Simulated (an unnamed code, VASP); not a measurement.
**Cr in VASP and in the unnamed code**

```
Cr
1.0
     0.00000    2.58594    2.58594
     2.58594    0.00000    2.58594
     2.58594    2.58594    0.00000
Cr
2
Cartesian
  0.6465 0.6465 0.6465
  4.5254 4.5254 4.5254
```

Alike in both runs: task single point; functional PBE; k mesh 17 × 17 × 17; occupations fermi-dirac, width 0.05 eV; collinear spin.

|  | VASP | unnamed code |
| --- | --- | --- |
| version | VASP 6.6.1 | unnamed code |
| potentials or method | VASP PAW PBE potentials, release 64 (Cr_pv) | plane waves (420 eV) with PAW, scalar-relativistic |
| plane-wave cutoff (eV) | 520 | 420 |
| valence electrons in the cell | 24 | 28 |

The unnamed code gave:

```
pressure (GPa)                                                : 6.3
net moment per atom (μB)                                      : 0.00
size of the moment on the site where the two differ most (μB) : 2.18
```

Question: Estimate VASP's values.

Answer: Pressure (GPa): 6.7; net moment per atom (μB): 0.00; size of the moment on the site where the two differ most (μB): 2.44.

Site moments also hang on the region over which each program counts them. VASP's potentials hold 24 valence electrons a cell and the unnamed code's 28, so a difference there can come from the potentials and not from the codes.
